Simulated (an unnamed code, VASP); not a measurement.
## Pt: VASP beside the unnamed code

```
Pt
1.0
     2.77121    0.00000    0.00000
    -1.38560    2.39994    0.00000
     0.00000    0.00000   18.03570
Pt
5
Direct
  0.83333 0.16667 0.24950
  0.16667 0.83333 0.37570
  0.50000 0.50000 0.50000
  0.83333 0.16667 0.62430
  0.16667 0.83333 0.75050
```

Alike in both runs: task single point; functional PBEsol; k mesh 17 × 17 × 1; occupations fermi-dirac, width 0.08 eV; no spin polarisation.

```csv
,VASP,unnamed code
version,VASP 6.6.1,unnamed code
potentials or method,"VASP PAW PBE potentials, release 64 (Pt), cutoff 520 eV","all-electron LAPW, scalar-relativistic"
```

The unnamed code gave:

* rms of the force components (eV/Å): 0.003

Problem. What did VASP give for the same quantities?

Solution. rms of the force components (eV/Å): 0.007.

VASP's potentials were made for PBE, not for PBEsol. Atom by atom the forces differ by 0.007 eV/Å (rms over components). The unnamed code ran all-electron here, and VASP with PAW potentials. The unnamed code's warnings: vacuum density over bound.

Spin-orbit coupling is off throughout.

Cost of the runs:

- unnamed code: 189 s of wall time on 2 threads of an Arm Neoverse V2, started by `dft run input.yaml --threads 2 --pin off --max-ram 4096MiB --backend cpu --events-out ev --progress --plain --runs-dir out`.

Each time is that of a single run on a shared host, so it is rough. A time includes anything else that the run computed. The unnamed code was a development build.
